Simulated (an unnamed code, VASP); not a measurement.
# Two plane-wave programs on CdH6

The input INCAR:

```
ALGO = Normal ; EDIFF = 1E-6
EDIFFG = -0.04 ; ENCUT = 600
GGA = PE ; IBRION = 2
ISIF = 3 ; ISMEAR = 0
LASPH = True ; LCHARG = False
LREAL = False ; LWAVE = False
NELM = 60 ; NSW = 90
PREC = Accurate ; SIGMA = 0.1
```

Contents of KPOINTS:

```
k-points
0
Gamma
  4 4 6
```

File POSCAR:

```
CdH6
1.0
    4.5321884600      0.0000000000      0.0000000000
    0.0000000000      4.5321884600      0.0000000000
    0.0000000000      0.0000000000      3.5596926900
Cd H
1 6
Direct
    0.0000000000      0.0000000000      0.9633807600
    0.2258818100      0.2258818100      0.4512058400
    0.7741181900      0.7741181900      0.4512058400
    0.7741181900      0.2258818100      0.4512058400
    0.2258818100      0.7741181900      0.4512058400
    0.5000000000      0.0000000000      0.0084999200
    0.0000000000      0.5000000000      0.0084999200
```

Input for the unnamed code:

```yaml
crystal:
  lattice:
    - [4.53218846, 0.0, 0.0]
    - [0.0, 4.53218846, 0.0]
    - [0.0, 0.0, 3.55969269]
  atoms:
    - { symbol: Cd, position: [0.0, 0.0, 0.96338076] }
    - { symbol: H, position: [0.22588181, 0.22588181, 0.45120584] }
    - { symbol: H, position: [0.77411819, 0.77411819, 0.45120584] }
    - { symbol: H, position: [0.77411819, 0.22588181, 0.45120584] }
    - { symbol: H, position: [0.22588181, 0.77411819, 0.45120584] }
    - { symbol: H, position: [0.5, 0.0, 0.00849992] }
    - { symbol: H, position: [0.0, 0.5, 0.00849992] }
basis:
  ecutwfc: 420
kpoints:
  mp_grid: { grid: [4, 4, 6] }
hamiltonian:
  xc: pbe
scf:
  occupations: { method: gaussian, width: 0.1 }
  lower_state_search: "off"
output:
  forces: true
  stress: true
  eigenvalues: true
relax:
  adjacent_minimum: "off"
  f_tol: 0.04
  max_steps: 70
  cell: { stress_tol: 0.4 }
```

Alike in both runs: task relaxation of cell and atoms; functional PBE; k mesh 4 × 4 × 6; occupations gaussian, width 0.1 eV; no spin polarisation.

```csv
,VASP,unnamed code
version,VASP 6.6.1,unnamed code
potentials or method,"VASP PAW PBE potentials, release 64 (Cd, H), cutoff 600 eV","scalar-relativistic, plane waves, PAW"
valence electrons in the cell,18,26
```

VASP gave:

| Property | Result |
| --- | --- |
| gap on the k mesh at the Fermi level, each at its own relaxed structure (eV) | none |
| relaxed volume (Å³/atom) | 7.18 |
| relaxed cell length with the largest relative difference (Å) | 4.396 |

Question: Estimate the unnamed code's values.

Answer: gap on the k mesh at the Fermi level, each at its own relaxed structure (eV): none; relaxed volume (Å³/atom): 9.30; relaxed cell length with the largest relative difference (Å): 5.155.

A gap of «none» marks a metal or a gap that the smearing closes. One of these differences is far larger than is usual between the two programs; its cause wasn't traced. VASP's potentials hold 18 valence electrons a cell and the unnamed code's 26, so a difference there can come from the potentials and not from the codes.

Noted on VASP's run: the volume moved by over 15 %.

How long it took:

- unnamed code: 154 s of wall time on 1 thread of an Intel Xeon at 2.5 GHz (Skylake/Cascade Lake), started by `dft run input.yaml --threads 1 --pin off --max-ram 2560MiB --backend cpu --events-out ev --progress --plain --runs-dir out`.

Each time is that of a single run on a host shared with other jobs, which can slow it. The unnamed code's time covers its whole relaxation, of 24 steps. The unnamed code was a development build. These times show the scale of the cost.
